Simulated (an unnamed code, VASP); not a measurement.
**PbS in VASP and in the unnamed code**

```
Pb S
1.0
     2.06599   -5.95109    0.00000
     2.06599    5.95109    0.00000
     0.00000    0.00000    4.25060
Pb S
2 2
Direct
  0.13056 0.86944 0.25000
  0.86944 0.13056 0.75000
  0.35480 0.64520 0.25000
  0.64520 0.35480 0.75000
```

Alike in both runs: task single point; functional PBE; k mesh 7 × 7 × 6; occupations fermi-dirac, width 0.05 eV; no spin polarisation.

|  | VASP | unnamed code |
| --- | --- | --- |
| version | VASP 6.6.1 | unnamed code |
| potentials or method | VASP PAW PBE potentials, release 64 (Pb_d, S) | JTH PAW |
| plane-wave cutoff (eV) | 520 | 1800 |
| valence electrons in the cell | 40 | 40 |

The unnamed code gave:

- gap on the k mesh at the Fermi level (eV): 1.21
- least direct gap on the mesh (eV): 1.43
- pressure (GPa): 2.3
- traceless stress, the component that is largest in VASP (GPa): 0.29
- rms of the force components (eV/Å): 0.117

Question: Which values does VASP return?

Answer: gap on the k mesh at the Fermi level (eV): 1.21; least direct gap on the mesh (eV): 1.44; pressure (GPa): 2.2; traceless stress, the component that is largest in VASP (GPa): 0.25; rms of the force components (eV/Å): 0.110.

Atom by atom the forces differ by 0.008 eV/Å (rms over components).

Spin-orbit coupling is off throughout. Noted on the unnamed code's run: odd divisions of the mesh miss points on the zone boundary, where band edges often lie, so the gap on the mesh can be too wide.

Run times:

- unnamed code: 50 s of wall time on 2 threads of an Arm Neoverse V1, started by `dft run input.yaml --threads 2 --pin off --max-ram 5120MiB --backend cpu --events-out ev --progress --plain --runs-dir out`.

Each time is that of a single run on a host shared with other jobs, which can slow it. A time includes anything else that the run computed. The unnamed code was a development build.
